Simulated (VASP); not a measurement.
Write the native input for VASP 6.6.1 that does the following.

```
Task                   : single point
Functional             : PBE
Potentials or basis    : VASP PAW PBE potentials, release 64 (Si, O)
Cutoff                 : 600 eV
k mesh                 : 6 × 6 × 4
Occupations            : gaussian, width 0.01 eV
Spin                   : no spin polarisation
Dipole correction      : no
Further INCAR settings : ALGO = Normal; EDIFF = 1e-06; NBANDS = 34
```

The structure of SiO2 lies in POSCAR:

```
SiO2
1.0
    4.9158000000      0.0000000000      0.0000000000
   -2.4579000000      4.2572080000      0.0000000000
    0.0000000000      0.0000000000      5.4091000000
Si O
3 6
Direct
    0.5303000000      0.0000000000      0.3333333333
    0.0000000000      0.5303000000      0.6666666667
    0.4697000000      0.4697000000      0.0000000000
    0.1462000000      0.4142000000      0.8810000000
    0.5858000000      0.7320000000      0.2143330000
    0.2680000000      0.8538000000      0.5476670000
    0.4142000000      0.1462000000      0.1190000000
    0.7320000000      0.5858000000      0.7856670000
    0.8538000000      0.2680000000      0.4523330000
```

One way to write it, as run:

INCAR

```
PREC = Accurate
ENCUT = 600
EDIFF = 1E-6
ISMEAR = 0
SIGMA = 0.01
LREAL = F
LASPH = T
NELM = 120
ALGO = Normal
ISIF = 2
LWAVE = F
LCHARG = F
GGA = PE
NBANDS = 34
GGA_COMPAT = F
```

KPOINTS

```
Automatic mesh
0
Gamma
  6 6 4
```

Potentials or basis: VASP PAW PBE potentials, release 64 (Si, O).

Launch:

```console
$ cat potpaw_PBE.64/Si/POTCAR potpaw_PBE.64/O/POTCAR > POTCAR
$ mpirun -np 1 vasp_std > vasp.out
```

It gave:

```yaml
Pressure: 7.0 GPa
Largest_force: 0.379 eV/Å
Band_gap_on_the_k_mesh: 6.00 eV (least direct gap 6.32 eV)
```

Caveat: the cell stands under pressure.

Wall time 2.1 min on 1 thread of Intel(R) Xeon(R) Processor (Emerald Rapids), with other jobs on the host, peak memory 0.29 GiB.
